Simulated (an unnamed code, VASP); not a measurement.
## Two plane-wave programs on Hg

```xyz
1
Lattice="1.7463 1.0082 2.1479 -1.7463 1.0082 2.1479 0.0000 -2.0165 2.1479" Properties=species:S:1:pos:R:3 pbc="T T T"
Hg   -1.7463    1.0082    2.1479
```

Alike in both runs: task single point; functional LDA; k mesh 6 × 6 × 6; occupations fermi-dirac, width 0.1 eV; no spin polarisation.

|  | VASP | unnamed code |
| --- | --- | --- |
| version | VASP 6.6.1 | unnamed code |
| potentials or method | VASP PAW LDA potentials, release 64 (Hg_sv_GW), cutoff 500 eV | plane waves (420 eV) with PAW, scalar-relativistic |
| valence electrons in the cell | 20 | 20 |

|  | VASP | unnamed code | unnamed code less VASP |
| --- | --- | --- | --- |
| pressure (GPa) | -1.4 | -0.3 | +1.16 |
| traceless stress, the component that is largest in VASP (GPa) | 0.83 | 0.63 | -0.202 |

LDA's correlation is that of Perdew and Zunger in VASP and of Perdew and Wang (1992) in the unnamed code.

The k mesh is coarse, so the values compare programs but aren't converged. Neither program's run includes spin-orbit coupling.

Run times:

|  | VASP | unnamed code |
| --- | --- | --- |
| wall time | not given | 0.39 s |
| run on | 1 core | 2 threads |
| processor | Intel Xeon 6975P-C (Granite Rapids) | Arm Neoverse V2 |
| launch command | `mpirun -np 1 vasp_std > vasp.out` | `dft run input.yaml --threads 2 --pin off --max-ram 5120MiB --backend cpu --events-out ev --progress --plain --runs-dir out` |

Each run was timed once on a shared host, so it is rough. A run may also have computed things that aren't shown. The unnamed code was a development build. These times show the scale of the cost.
